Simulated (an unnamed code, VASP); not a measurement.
# Two plane-wave programs on BaTiO3

```
Ba Ti O
1.0
     2.81725    1.62654    2.30838
    -2.81725    1.62654    2.30838
     0.00000   -3.25308    2.30838
Ba Ti O
1 1 3
Direct
  0.99764 0.99764 0.99764
  0.48660 0.48660 0.48660
  0.50955 0.50955 0.01586
  0.01586 0.50955 0.50955
  0.50955 0.01586 0.50955
```

Alike in both runs: functional PBEsol; k mesh 9 × 9 × 9; occupations gaussian, width 0.02 eV; no spin polarisation.

The unnamed code relaxed the structure, and its values are those at the end. VASP's run is a single point on that final structure, the one shown.

```csv
,VASP,unnamed code
version,VASP 6.6.1,unnamed code
potentials or method,"VASP PAW PBE potentials, release 64 (Ba_sv, Ti_sv, O)","scalar-relativistic, plane waves, PAW"
plane-wave cutoff (eV),600,420
valence electrons in the cell,40,40
```

```tsv
	VASP	unnamed code	unnamed code less VASP
gap on the k mesh at the Fermi level (eV)	2.30	2.35	+0.058
least direct gap on the mesh (eV)	2.61	2.63	+0.015
pressure (GPa)	1.8	0.0	-1.79
rms of the force components (eV/Å)	0.023	0.001	-0.0221
```

VASP's potentials were made for PBE, not for PBEsol.

Spin-orbit coupling is off throughout.

How long it took:

|  | unnamed code | VASP |
| --- | --- | --- |
| wall time | 157 s | not given |
| run on | 2 threads | 1 core |
| processor | Arm Neoverse N1 | virtual AMD Turin |
| launch command | `dft run input.yaml --threads 2 --pin off --max-ram 5120MiB --backend cpu --events-out ev --progress --plain --runs-dir out` | `mpirun -np 1 vasp_std > vasp.out` |

Each run was timed once on a host shared with other jobs, which can slow it. The unnamed code's time covers its whole relaxation, of 10 steps. The unnamed code was a development build. These times show the scale of the cost.
